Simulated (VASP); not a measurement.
# Ta4O (P4/mmm) in VASP: further runs

The runs below take Ta4O through single point, with PBEsol.

Everything below comes from runs of VASP 6.6.1. Logs are shortened: lines on timing, memory, paths and dates and some standing lists are left out, and cuts for length are marked.

**1. The cell of the first run**

It takes space group P4/mmm (No. 123, tetragonal). Conventional cell: a = 3.255 Å, b = 3.255 Å, c = 7.145 Å, α = 90.00°, β = 90.00°, γ = 90.00°. Within 3.1 Å of Ta (site symmetry 4/mmm) lie 4 O at 2.30 Å and 8 Ta at 3.06 Å. Ta (site symmetry 4mm) has 1 O at 2.02 Å and 4 Ta at 2.78 Å within 2.8 Å. Ta (site symmetry 4/mmm) has 14 Ta at 2.78 to 3.57 Å within 3.7 Å. Within 2.7 Å of O (site symmetry 4/mmm) lie 6 Ta at 2.02 to 2.30 Å.

**2. Single point, PBEsol**

File INCAR:

```
SYSTEM = Ta4O
  ALGO = Normal
  EDIFF = 1E-6
  ENCUT = 520
  GGA = PS
  ISIF = 2
  ISMEAR = 0
  LASPH = .True.
  LCHARG = .False.
  LREAL = .False.
  LWAVE = .False.
  NBANDS = 33
  NELM = 80
  PREC = Accurate
  SIGMA = 0.15
```

File KPOINTS:

```
k-points
0
Gamma
  16 16 8
  0 0 0
```

File POSCAR:

```
Ta4O
1.0
    3.2549289296      0.0000000000      0.0000000000
    0.0000000000      3.2549289296      0.0000000000
    0.0000000000      0.0000000000      7.1448681512
Ta O
4 1
Direct
    0.0000000000      0.0000000000      0.5000000000
    0.5000000000      0.5000000000      0.7827832025
    0.5000000000      0.5000000000      0.2172167975
    0.0000000000      0.0000000000      0.0000000000
    0.5000000000      0.5000000000      0.5000000000
```

Potentials or basis: VASP PAW PBE potentials, release 64 (Ta_pv, O).

Run with:

```sh
cat potpaw_PBE.64/Ta_pv/POTCAR potpaw_PBE.64/O/POTCAR > POTCAR
mpirun -np 1 vasp_std > vasp.out
```

OUTCAR:

```text
SYSTEM = Ta4O
   EDIFF = 1E-6
   ENCUT = 520
   GGA = PS
   ISIF = 2
   ISMEAR = 0
   LASPH = .True.
   LREAL = .False.
   NELM = 80
   PREC = Accurate

 ion  position               nearest neighbor table
   1  0.000  0.000  0.500-   5 2.30   5 2.30   5 2.30   5 2.30   3 3.06   3 3.06   2 3.06   3 3.06
                             2 3.06   2 3.06   3 3.06   2 3.06   4 3.57   4 3.57
   2  0.500  0.500  0.783-   5 2.02   4 2.78   4 2.78   4 2.78   4 2.78   1 3.06   1 3.06   1 3.06
                             1 3.06   3 3.10
   3  0.500  0.500  0.217-   5 2.02   4 2.78   4 2.78   4 2.78   4 2.78   1 3.06   1 3.06   1 3.06
                             1 3.06   2 3.10
   4  0.000  0.000  0.000-   2 2.78   3 2.78   2 2.78   3 2.78   2 2.78   3 2.78   2 2.78   3 2.78
                             1 3.57   1 3.57
   5  0.500  0.500  0.500-   2 2.02   3 2.02   1 2.30   1 2.30   1 2.30   1 2.30

  LATTYP: Found a simple tetragonal cell.
 ALAT       =     3.2549289296
 C/A-ratio  =     2.1950919070

  Lattice vectors:

 A1 = (   3.2549289296,   0.0000000000,   0.0000000000)
 A2 = (   0.0000000000,   3.2549289296,   0.0000000000)
 A3 = (   0.0000000000,   0.0000000000,   7.1448681512)

Analysis of symmetry for initial positions (statically):
=====================================================================
 Subroutine PRICEL returns:
 Original cell was already a primitive cell.

 Routine SETGRP: Setting up the symmetry group for a
 simple tetragonal supercell.

 Subroutine GETGRP returns: Found 16 space group operations
 (whereof 16 operations were pure point group operations)
 out of a pool of 16 trial point group operations.

The static configuration has the point symmetry D_4h.

Analysis of symmetry for dynamics (positions and initial velocities):
=====================================================================
 Subroutine PRICEL returns:
 Original cell was already a primitive cell.

 Routine SETGRP: Setting up the symmetry group for a
 simple tetragonal supercell.

 Subroutine GETGRP returns: Found 16 space group operations
 (whereof 16 operations were pure point group operations)
 out of a pool of 16 trial point group operations.

The dynamic configuration has the point symmetry D_4h.

 Subroutine INISYM returns: Found 16 space group operations
 (whereof 16 operations are pure point group operations),
 and found     1 'primitive' translations

----------------------------------------------------------------------------------------

                                     Primitive cell

  volume of cell :      75.6968

  direct lattice vectors                    reciprocal lattice vectors
     3.254928930  0.000000000  0.000000000     0.307226370  0.000000000  0.000000000
     0.000000000  3.254928930  0.000000000     0.000000000  0.307226370  0.000000000
     0.000000000  0.000000000  7.144868151     0.000000000  0.000000000  0.139960595

  length of vectors
     3.254928930  3.254928930  7.144868151     0.307226370  0.307226370  0.139960595

  position of ions in fractional coordinates (direct lattice)
     0.000000000  0.000000000  0.500000000
     0.500000000  0.500000000  0.782783202
     0.500000000  0.500000000  0.217216798
     0.000000000  0.000000000  0.000000000
     0.500000000  0.500000000  0.500000000

  ion indices of the primitive-cell ions
   primitive index   ion index
                 1           1
                 2           2
                 3           3
                 4           4
                 5           5

----------------------------------------------------------------------------------------

 KPOINTS: k-points

Automatic generation of k-mesh.
 Grid dimensions read from file:
 generate k-points for:   16   16    8

 Generating k-lattice:

  Cartesian coordinates                     Fractional coordinates (reciprocal lattice)
     0.019201648  0.000000000  0.000000000     0.062500000  0.000000000  0.000000000
     0.000000000  0.019201648  0.000000000     0.000000000  0.062500000  0.000000000
     0.000000000  0.000000000  0.017495074     0.000000000  0.000000000  0.125000000

  Length of vectors
     0.019201648  0.019201648  0.017495074

  Shift w.r.t. Gamma in fractional coordinates (k-lattice)
     0.000000000  0.000000000  0.000000000

 Subroutine IBZKPT returns following result:
 ===========================================

 Found    225 irreducible k-points:

 Following reciprocal coordinates:
            Coordinates               Weight
  0.000000  0.000000  0.000000      1.000000
  0.062500  0.000000  0.000000      4.000000
  0.125000  0.000000  0.000000      4.000000
  0.187500  0.000000  0.000000      4.000000
  0.250000  0.000000  0.000000      4.000000
  0.312500  0.000000  0.000000      4.000000
[... 16 lines left out ...]
  0.437500  0.125000  0.000000      8.000000
  0.500000  0.125000  0.000000      4.000000
 [... further k-points ...]
   k-points           NKPTS =    225   k-points in BZ     NKDIM =    225   number of bands    NBANDS=     33
   number of dos      NEDOS =    301   number of ions     NIONS =      5
   total plane-waves  NPLWV =  31104
   dimension x,y,z NGX =    24 NGY =   24 NGZ =   54
   dimension x,y,z NGXF=    48 NGYF=   48 NGZF=  108
   ions per type =               4   1
   NGX,Y,Z   is equivalent  to a cutoff of  12.26, 12.26, 12.56 a.u.
   NGXF,Y,Z  is equivalent  to a cutoff of  24.52, 24.52, 25.13 a.u.
 SYSTEM =  Ta4O
   PREC   = accura    normal or accurate (medium, high low for compatibility)
   ISTART =      0    job   : 0-new  1-cont  2-samecut
   ICHARG =      2    charge: 1-file 2-atom 10-const
   ISPIN  =      1    spin polarized calculation?
   LNONCOLLINEAR =      F non collinear calculations
   LSORBIT =      F    spin-orbit coupling
   LASPH  =      T    aspherical Exc in radial PAW
   ENCUT  =  520.0 eV  38.22 Ry    6.18 a.u.   6.05  6.05 13.28*2*pi/ulx,y,z
   NELM   =     80;   NELMIN=  2; NELMDL= -5     # of ELM steps
   EDIFF  = 0.1E-05   stopping-criterion for ELM
   LREAL  =      F    real-space projection
   EDIFFG = 0.1E-04   stopping-criterion for IOM
   NSW    =      0    number of steps for IOM
   IBRION =     -1    ionic relax: 0-MD 1-quasi-New 2-CG
   NFREE  =      0    steps in history (QN), initial steepest desc. (CG)
   ISIF   =      2    stress and relaxation
   ISYM   =      2    0-nonsym 1-usesym 2-fastsym
   POTIM  = 0.5000    time-step for ionic-motion
   TEBEG  =    0.0;   TEEND  =   0.0 temperature during run
   PSTRESS=    0.0 pullay stress
   NELECT =      50.0000    total number of electrons
   NUPDOWN=      -1.0000    fix difference up-down
   EMIN   =  10.00;   EMAX   =-10.00  energy-range for DOS
   EFERMI =   0.00;   METHOD = LEGACY
   ISMEAR =     0;   SIGMA  =   0.15  broadening in eV -4-tet -1-fermi 0-gaus
   EFERMI_NEDOS =   21; number of points for ismear=-14 and -15
   IALGO  =     38    algorithm
   IMIX   =      4    mixing-type and parameters
     AMIX     =   0.40;   BMIX     =  1.00
     AMIX_MAG =   1.60;   BMIX_MAG =  1.00
  volume/ion in A,a.u.               =      15.14       102.17
  Fermi-wavevector in a.u.,A,eV,Ry     =   1.425736  2.694250 27.656874  2.032723
  Thomas-Fermi vector in A             =   2.546088
   LORBIT       =      0    0 simple, 1 ext, 2 COOP (PROOUT), +10 PAW based schemes
   GGA     = PS    functional components
   LHFCALC =     F    Hartree Fock is set to
   AEXX    =    0.0000 exact exchange contribution
   IVDW    =     0    specifies the selected vdW correction
   LEPSILON=     F    determine dielectric tensor
   LRPA    =     F    only Hartree local field effects (RPA)
 non-spin polarized calculation
 Gauss-broadening in eV      SIGMA  =   0.15
  energy-cutoff  :      520.00
  volume of cell :       75.70
 maximum number of plane-waves:      2072
   NGX = 13   NGY = 13   NGZ = 27

 number of electron      50.0000006 magnetization

 Free energy of the ion-electron system (eV)
  ---------------------------------------------------
  ext. energy  EPLUGINS =         0.00000000
  ---------------------------------------------------
  free energy    TOTEN  =       -58.50109184 eV

  energy without entropy =      -58.47730271  energy(sigma->0) =      -58.48919728

 E-fermi :   6.5676     XC(G=0): -12.9274

 val. band max:        6.5673197097   @ k =   0.1875   0.0000   0.5000
 cond. band min:       6.5699635445   @ k =   0.4375   0.1875   0.1250
 fundamental gap:      0.0026438348
 Fermi energy:         6.5676324899

 k-point     1 :       0.0000    0.0000    0.0000
  band No.  band energies     occupation
      1     -28.9320      2.00000
      2     -28.9320      2.00000
      3     -28.5332      2.00000
      4     -28.0446      2.00000
      5     -27.8188      2.00000
      6     -27.6130      2.00000
[... 25 lines left out ...]
     32       8.2999      0.00000
     33       9.3848      0.00000

 k-point     2 :       0.0625    0.0000    0.0000
  band No.  band energies     occupation
      1     -28.9488      2.00000
      2     -28.9301      2.00000
      3     -28.5308      2.00000
      4     -28.0483      2.00000
      5     -27.8237      2.00000
      6     -27.6124      2.00000
[... 25 lines left out ...]
     32       8.7228      0.00000
     33       9.5018      0.00000

 k-point     3 :       0.1250    0.0000    0.0000
  band No.  band energies     occupation
      1     -28.9957      2.00000
      2     -28.9248      2.00000
      3     -28.5246      2.00000
      4     -28.0587      2.00000
      5     -27.8373      2.00000
      6     -27.6123      2.00000
[... 25 lines left out ...]
     32       9.0680      0.00000
     33       9.8232      0.00000

 k-point     4 :       0.1875    0.0000    0.0000
  band No.  band energies     occupation
      1     -29.0633      2.00000
      2     -28.9168      2.00000
      3     -28.5169      2.00000
      4     -28.0739      2.00000
      5     -27.8563      2.00000
      6     -27.6170      2.00000
[... 673 lines left out ...]
     32       9.8340      0.00000
     33      10.5967      0.00000

 k-point    23 :       0.4375    0.1250    0.0000
  band No.  band energies     occupation
      1     -29.2917      2.00000
      2     -28.9304      2.00000
      3     -28.4990      2.00000
      4     -28.1192      2.00000
      5     -27.8517      2.00000
      6     -27.7354      2.00000
[... 25 lines left out ...]
     32       9.8942      0.00000
     33      10.4986      0.00000

 k-point    24 :       0.5000    0.1250    0.0000
  band No.  band energies     occupation
      1     -29.3047      2.00000
      2     -28.9279      2.00000
      3     -28.4997      2.00000
      4     -28.1232      2.00000
      5     -27.8463      2.00000
      6     -27.7415      2.00000
[... 25 lines left out ...]
     32      10.2471      0.00000
     33      10.6705      0.00000

 [... further k-points ...]
[... 5 lines left out ...]
  --------------------------------------------------------------------------------------
  -------------------------------------------------------------------------------------
  Total       -0.6956478     -0.6956478      4.5933295      0.0000000     -0.0000000      0.0000000
  in kB      -14.7238968    -14.7238968     97.2211919      0.0000000     -0.0000000      0.0000000
  external PRESSURE =      22.5911328 kB  Pullay stress =       0.0000000 kB

 VOLUME and BASIS-vectors are now :
 -----------------------------------------------------------------------------
  energy-cutoff  :      520.00
  volume of cell :       75.70
      direct lattice vectors                 reciprocal lattice vectors
     3.254928930  0.000000000  0.000000000     0.307226370  0.000000000  0.000000000
     0.000000000  3.254928930  0.000000000     0.000000000  0.307226370  0.000000000
     0.000000000  0.000000000  7.144868151     0.000000000  0.000000000  0.139960595

 POSITION                                       TOTAL-FORCE (eV/Angst)
 -----------------------------------------------------------------------------------
      0.00000      0.00000      3.57243         0.000000      0.000000      0.000000
      1.62746      1.62746      5.59288         0.000000      0.000000      0.574834
      1.62746      1.62746      1.55199         0.000000      0.000000     -0.574834
      0.00000      0.00000      0.00000         0.000000      0.000000      0.000000
      1.62746      1.62746      3.57243         0.000000      0.000000      0.000000
 -----------------------------------------------------------------------------------
    total drift:                                0.000000     -0.000000      0.000000

  FREE ENERGIE OF THE ION-ELECTRON SYSTEM (eV)
  ---------------------------------------------------
  free  energy   TOTEN  =       -58.5010918442 eV

  energy  without entropy=      -58.4773027110  energy(sigma->0) =      -58.48919728
```

It took 3.1 min on 1 thread of Intel Xeon 6975P-C (Granite Rapids), shared host; peak memory 0.49 GiB.

What came out:

```
Free energy            : -58.5011 eV
Pressure               : 2.3 GPa
Largest force          : 0.575 eV/Å
Band gap on the k mesh : zero (bands 25 and 26 overlap by 1.04 eV)
```

Forces on the atoms (eV/Å):
```
Ta   0.000  0.000  0.000
Ta   0.000  0.000  0.575
Ta   0.000  0.000 -0.575
Ta   0.000  0.000  0.000
O    0.000  0.000  0.000
```

Caveat: the stress differs along the axes, from -1 to 10 GPa; the PAW data sets were made with another functional, which shifts forces and pressure a little; spin-orbit coupling is left out, which moves the levels of the heavy elements.

**3. Single point, PBEsol**

File INCAR:

```
SYSTEM = Ta4O
PREC = Accurate ; ENCUT = 520
EDIFF = 1E-7 ; ISMEAR = 0
SIGMA = 0.15 ; LREAL = .False.
LASPH = .True. ; NELM = 60
ALGO = Normal ; ISIF = 2
LWAVE = .False. ; LCHARG = .False.
GGA = PS ; NBANDS = 33
```

File KPOINTS:

```
regular mesh
0
Gamma
  16 16 8
  0 0 0
```

Changes to POSCAR since step 2:

```diff
@@ -2,5 +2,5 @@
 1.0
-    3.2549289296      0.0000000000      0.0000000000
-    0.0000000000      3.2549289296      0.0000000000
-    0.0000000000      0.0000000000      7.1448681512
+    3.1591396303      0.0000000000      0.0000000000
+    0.0000000000      3.1591396303      0.0000000000
+    0.0000000000      0.0000000000      7.5847207577
 Ta O
```

Potentials or basis: VASP PAW PBE potentials, release 64 (Ta_pv, O).

Run with:

```sh
cat potpaw_PBE.64/Ta_pv/POTCAR potpaw_PBE.64/O/POTCAR > POTCAR
mpirun -np 1 vasp_std > vasp.out
```

Wall time 3.4 min (1 thread of Intel Xeon 6975P-C (Granite Rapids), shared host); peak memory 0.51 GiB.

It converged, with:

* Free energy: -58.4974 eV
* Pressure: -0.3 GPa
* Largest force: 0.372 eV/Å
* Band gap on the k mesh: zero (bands 25 and 26 overlap by 1.11 eV)

Forces in eV/Å, atoms in the order of the input:
```
Ta   0.000  0.000  0.000
Ta   0.000  0.000 -0.372
Ta   0.000  0.000  0.372
Ta   0.000  0.000  0.000
O    0.000  0.000  0.000
```

Stress tensor (GPa, compression positive):
```
 2.77  0.00  0.00
 0.00  2.77  0.00
 0.00  0.00 -6.49
```

Levels at points of the mesh, in eV from the Fermi level:
```tsv
k point	band 23	band 24	band 25	band 26	band 27	band 28
(0.00, 0.00, 0.00)	-0.50	-0.50	-0.13	0.83	1.02	1.16
(0.50, 0.00, 0.00)	-0.84	-0.73	0.11	1.01	1.04	1.24
(0.50, 0.50, 0.00)	-1.65	-0.70	-0.70	2.15	2.22	3.03
(0.00, 0.00, 0.50)	-0.43	-0.43	0.50	0.55	0.55	1.01
(0.50, 0.00, 0.50)	-0.93	-0.66	-0.24	1.02	1.21	1.29
(0.50, 0.50, 0.50)	-2.12	0.26	0.26	1.97	1.97	2.20
```

Caveat: the stress differs along the axes, from -6 to 3 GPa; the PAW data sets were made with another functional, which shifts forces and pressure a little; spin-orbit coupling is left out, which moves the levels of the heavy elements.
